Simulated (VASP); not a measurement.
Pb, 1 atom in the cell. The typed cell holds 1 atom: a = 3.456 Å, b = 3.453 Å, c = 3.398 Å, α = 108.08°, β = 111.09°, γ = 109.48°. 

- Program: VASP 6.6.1
- Task: single point
- Functional: PBEsol
- Potentials or basis: VASP PAW PBE potentials, release 64 (Pb_d)
- Cutoff: 500 eV
- k mesh: 6 × 6 × 6
- Occupations: methfessel-paxton, width 0.15 eV
- Spin: no spin polarisation
- Dipole correction: no
- Further INCAR settings: ALGO = Normal; EDIFF = 1e-06; NBANDS = 13

Potentials or basis: VASP PAW PBE potentials, release 64 (Pb_d).

Run with:

```console
$ cat potpaw_PBE.64/Pb_d/POTCAR > POTCAR
$ mpirun -np 1 vasp_std > vasp.out
```

Hardware: 1 thread of Intel Xeon 8481C, with other jobs on the host.

Question: How long does it take, and how much memory?

Answer: Run time: 27 s on 1 thread of Intel Xeon 8481C (shared host), peak memory 0.18 GiB. Counts: scf iterations 9, k points 112.
